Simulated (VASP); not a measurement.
# Li: single point with PBE

The system is Li.

```
Li
1.0
     2.49350    1.43962    2.06267
    -2.49350    1.43962    2.06267
     0.00000   -2.87925    2.06267
Li
1
Direct
  0.50000 0.50000 0.50000
```

```yaml
Program: VASP 6.6.1
Task: single point
Functional: PBE
Potentials_or_basis: VASP PAW PBE potentials, release 64 (Li_sv)
Cutoff: 650 eV
k_mesh: 9 × 9 × 9
Occupations: gaussian, width 0.1 eV
Spin: no spin polarisation
Dipole_correction: no
Further_INCAR_settings: ALGO = Normal; EDIFF = 1e-06; NBANDS = 8
```

```json
{
  "Pressure": "-2.7 GPa",
  "Band gap on the k mesh": "zero (an odd number of electrons rules out a gap without spin polarisation)"
}
```

Levels at points of the mesh, in eV from the Fermi level:
```tsv
k point	band 1	band 2	band 3	band 4	band 5	band 6
(0.00, 0.00, 0.00)	-48.01	-2.46	6.96	6.96	7.00	8.81
```

Run time: 21 s on 1 thread of Intel(R) Xeon(R) Platinum 8259CL CPU @ 2.50GHz (Skylake/Cascade Lake), with other jobs on the host, peak memory 0.17 GiB.
